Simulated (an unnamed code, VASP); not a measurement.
## Ga4SbAs: VASP beside the unnamed code

```xyz
6
Lattice="0.0000 3.9906 3.9906 3.9906 0.0000 3.9906 3.9906 3.9906 0.0000" Properties=species:S:1:pos:R:3 pbc="T T T"
Ga    3.0099    4.9712    4.9712
Ga    3.0099    3.0099    3.0099
Ga    4.9712    3.0099    4.9712
Ga    4.9712    4.9712    3.0099
Sb    5.9859    5.9859    5.9859
As    0.0000    0.0000    0.0000
```

Alike in both runs: task relaxation of cell and atoms; functional PBE; k mesh 8 × 8 × 8; occupations gaussian, width 0.1 eV; no spin polarisation.

|  | VASP | unnamed code |
| --- | --- | --- |
| version | VASP 6.6.1 | unnamed code |
| potentials or method | VASP PAW PBE potentials, release 64 (Ga_d, Sb, As) | scalar-relativistic, plane waves, PAW |
| plane-wave cutoff (eV) | 600 | 420 |
| valence electrons in the cell | 62 | 82 |

|  | VASP | unnamed code | unnamed code less VASP |
| --- | --- | --- | --- |
| gap on the k mesh at the Fermi level, each at its own relaxed structure (eV) | none | none | - |
| relaxed volume (Å³/atom) | 21.00 | 21.03 | +0.029 |
| relaxed length of the cell vector where the two differ most in proportion (Å) | 5.627 | 5.630 | +0.0026 |

A gap of «none» marks a metal or a gap that the smearing closes. VASP's potentials hold 62 valence electrons a cell and the unnamed code's 82, so a difference there can come from the potentials and not from the codes.

Neither program's run includes spin-orbit coupling.

How long it took:

- unnamed code: 28 s of wall time on 1 thread of an AMD EPYC 9R45 (Zen 5), started by `dft run input.yaml --threads 1 --pin off --max-ram 2560MiB --backend cpu --events-out ev --progress --plain --runs-dir out`.

Each time is that of a single run on a shared host, so it is rough. The unnamed code's time covers its whole relaxation, of 4 steps. The unnamed code was a development build.
